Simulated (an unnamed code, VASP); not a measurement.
## ScAl: VASP beside the unnamed code

```
Sc Al
1.0
     3.33630    0.00000    0.00000
     0.00000    3.33630    0.00000
     0.00000    0.00000    3.33630
Sc Al
1 1
Cartesian
  1.6682 1.6682 1.6682
  0.0000 0.0000 0.0000
```

Change from the starting cell: volume scaled by 0.97.

Alike in both runs: task single point; functional LDA; k mesh 10 × 10 × 10; occupations fermi-dirac, width 0.05 eV; no spin polarisation.

|  | VASP | unnamed code |
| --- | --- | --- |
| version | VASP 6.6.1 | unnamed code |
| potentials or method | VASP PAW LDA potentials, release 64 (Sc_sv, Al), cutoff 520 eV | all-electron LAPW, scalar-relativistic |

The unnamed code gave:

- pressure (GPa): -2.2

**Question.** Estimate VASP's values.

**Answer.** Pressure (GPa): -2.0.

LDA's correlation is that of Perdew and Zunger in VASP and of Perdew and Wang (1992) in the unnamed code. The unnamed code ran all-electron here, and VASP with PAW potentials.
